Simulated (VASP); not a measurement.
Write the native input for VASP 6.6.1 that does the following.

```yaml
Task: relaxation of shape and atoms at fixed volume
Functional: revPBE
Potentials_or_basis: VASP PAW PBE potentials, release 64 (Si, Mo_sv)
Cutoff: 600 eV
k_mesh: 10 × 10 × 10
Occupations: gaussian, width 0.05 eV
Spin: no spin polarisation
Dipole_correction: no
Further_INCAR_settings: ALGO = Normal; EDIFF = 1e-06; IBRION = 2; EDIFFG = -0.04; NSW = 60; ISIF = 4
```

The structure of Si2Mo lies in POSCAR:

```
Si2Mo
1.0
   -1.6175108547      1.6175108547      3.9616800506
    1.6175108547     -1.6175108547      3.9616800506
    1.6175108547      1.6175108547     -3.9616800506
Si Mo
2 1
Direct
    0.3349942472      0.3349942472      0.0000000000
    0.6650057528      0.6650057528      0.0000000000
    0.0000000000      0.0000000000      0.0000000000
```

These files were run (other wordings do the same):

INCAR

```
  PREC = Accurate
  ENCUT = 600
  EDIFF = 1E-6
  ISMEAR = 0
  SIGMA = 0.05
  LREAL = False
  LASPH = True
  NELM = 100
  ALGO = Normal
  ISIF = 4
  LWAVE = False
  LCHARG = False
  GGA = RE
  IBRION = 2
  NSW = 60
  EDIFFG = -0.04
```

KPOINTS

```
Automatic mesh
0
Gamma
  10 10 10
```

Potentials or basis: VASP PAW PBE potentials, release 64 (Si, Mo_sv).

Launch:

```sh
$ cat potpaw_PBE.64/Si/POTCAR potpaw_PBE.64/Mo_sv/POTCAR > POTCAR
$ mpirun -np 1 vasp_std > vasp.out
```

Results of the run:

```
Energy gained by relaxing    : 0.1 meV/atom
Ionic steps                  : 2
Pressure after relaxing      : -1.7 GPa
Largest force after relaxing : 0.004 eV/Å
Band gap on the k mesh       : zero (bands 11 and 12 overlap by 0.91 eV)
```

Caveat: the PAW data sets were made with another functional, which shifts forces and pressure a little.

It took 120 s on 1 thread of Intel(R) Xeon(R) Platinum 8488C (Sapphire Rapids), with other jobs on the host, peak memory 0.28 GiB.
